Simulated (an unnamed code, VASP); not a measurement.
# SiC3: VASP beside the unnamed code

File INCAR:

```
PREC = Accurate
ENCUT = 600
EDIFF = 1E-6
ISMEAR = 0
SIGMA = 0.1
LREAL = F
LASPH = T
NELM = 80
ALGO = Normal
ISIF = 3
LWAVE = F
LCHARG = F
GGA = PE
IBRION = 2
NSW = 90
EDIFFG = -0.04
```

KPOINTS

```
regular mesh
0
Gamma
  6 6 2
```

POSCAR

```
SiC3
1.0
    2.6720936500      0.0000000000      0.0000000000
   -1.3360468300      2.3141009800      0.0000000000
    0.0000000000      0.0000000000      8.6744468400
Si C
1 3
Direct
    0.3333333300      0.6666666700      0.5000000000
    0.3333333300      0.6666666700      0.0000000000
    0.6666666700      0.3333333300      0.2500000000
    0.6666666700      0.3333333300      0.7500000000
```

Input for the unnamed code:

```yaml
crystal:
  lattice:
    - [2.67209365, 0.0, 0.0]
    - [-1.33604683, 2.31410098, 0.0]
    - [0.0, 0.0, 8.67444684]
  atoms:
    - { symbol: Si, position: [0.33333333, 0.66666667, 0.5] }
    - { symbol: C, position: [0.33333333, 0.66666667, 0.0] }
    - { symbol: C, position: [0.66666667, 0.33333333, 0.25] }
    - { symbol: C, position: [0.66666667, 0.33333333, 0.75] }
basis:
  ecutwfc: 420
kpoints:
  mp_grid: { grid: [6, 6, 2] }
hamiltonian:
  xc: pbe
scf:
  occupations: { method: gaussian, width: 0.1 }
  lower_state_search: "off"
output:
  forces: true
  stress: true
  eigenvalues: true
relax:
  adjacent_minimum: "off"
  f_tol: 0.04
  max_steps: 70
  cell: { stress_tol: 0.4 }
```

Alike in both runs: task relaxation of cell and atoms; functional PBE; k mesh 6 × 6 × 2; occupations gaussian, width 0.1 eV; no spin polarisation.

```csv
,VASP,unnamed code
version,VASP 6.6.1,unnamed code
potentials or method,"VASP PAW PBE potentials, release 64 (Si, C), cutoff 600 eV","scalar-relativistic, plane waves, PAW"
valence electrons in the cell,16,16
```

```tsv
	VASP	unnamed code	unnamed code less VASP
gap on the k mesh at the Fermi level, each at its own relaxed structure (eV)	none	none	-
relaxed volume (Å³/atom)	7.58	9.00	+1.422
relaxed cell length with the largest relative difference (Å)	4.699	6.564	+1.8646
```

A gap of «none» marks a metal or a gap that the smearing closes. One of these differences is far larger than is usual between the two programs; its cause wasn't traced.

The k mesh is coarse, so the values compare programs but aren't converged. Noted on VASP's run: the volume moved by over 15 %.

Time and hardware:

- unnamed code: 27 s of wall time on 1 thread of an Intel Xeon at 2.7 GHz, started by `dft run input.yaml --threads 1 --pin off --max-ram 2560MiB --backend cpu --events-out ev --progress --plain --runs-dir out`.

Each time is that of a single run on a host shared with other jobs, which can slow it. The unnamed code's time covers its whole relaxation, of 16 steps. The unnamed code was a development build.
